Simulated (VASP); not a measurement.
Write the native input for VASP 6.6.1 that does the following.

```
Task                               : single point
Functional                         : PBE-based screened hybrid with 25 % exact exchange
Potentials or basis                : VASP PAW PBE potentials, release 64 (Zr_sv)
Cutoff                             : 450 eV
k mesh                             : 5 × 5 × 3
Occupations                        : fermi-dirac, width 0.05 eV
Spin                               : no spin polarisation
Dipole correction                  : no
Grid for exact exchange (PRECFOCK) : Normal
Share of exact exchange            : 0.25
Second try                         : timeout
Further INCAR settings             : ALGO = Normal; EDIFF = 1e-06; NBANDS = 19
Screening parameter                : 0.3 1/Å
```

The system is Zr.

```
Zr
1.0
     3.29539    0.00000    0.00000
    -1.64769    2.85389    0.00000
     0.00000    0.00000    5.24795
Zr
2
Direct
  0.66667 0.33333 0.75000
  0.33333 0.66667 0.25000
```

These files were run (other wordings do the same):

POSCAR

```
Zr
1.0
    3.2953886421      0.0000000000      0.0000000000
   -1.6476943210      2.8538902793      0.0000000000
    0.0000000000      0.0000000000      5.2479471970
Zr
2
Direct
    0.6666666667      0.3333333333      0.7500000000
    0.3333333333      0.6666666667      0.2500000000
```

INCAR.step1

```
PREC = Accurate
ENCUT = 450
EDIFF = 1E-5
ISMEAR = -1
SIGMA = 0.05
LREAL = F
LASPH = T
NELM = 120
ALGO = Normal
ISIF = 2
LWAVE = T
NBANDS = 19
GGA = PE
GGA_COMPAT = F
KPAR = 8
```

INCAR.step2

```
PREC = Accurate
ENCUT = 450
EDIFF = 1E-6
ISMEAR = -1
SIGMA = 0.05
LREAL = F
LASPH = T
NELM = 120
ALGO = Normal
ISIF = 2
LWAVE = F
LCHARG = T
GGA = PE
LHFCALC = T
AEXX = 0.25
HFSCREEN = 0.3
PRECFOCK = Normal
LVHAR = T
NBANDS = 19
ISTART = 1
GGA_COMPAT = F
KPAR = 8
```

KPOINTS

```
regular mesh
0
Gamma
  5 5 3
```

Potentials or basis: VASP PAW PBE potentials, release 64 (Zr_sv).

The run is started by

```sh
$ cat potpaw_PBE.64/Zr_sv/POTCAR > POTCAR
$ cp INCAR.step1 INCAR
$ mpirun -np 8 vasp_std > vasp.out
$ cp INCAR.step2 INCAR
$ mpirun -np 8 vasp_std > vasp.out
```

It gave:

```json
{
  "Pressure": "-4.8 GPa",
  "Band gap on the k mesh": "zero (bands 12 and 13 overlap by 1.21 eV)"
}
```

Caveat: the k points lie up to 0.44 Å⁻¹ apart, too coarse for converged energies and pressures of a metal; the PAW data sets were made with another functional, which shifts forces and pressure a little.

Wall time 4.6 min on 8 MPI ranks on AMD EPYC 7R13 Processor (Zen 3), on a shared host, peak memory 0.22 GiB a rank.
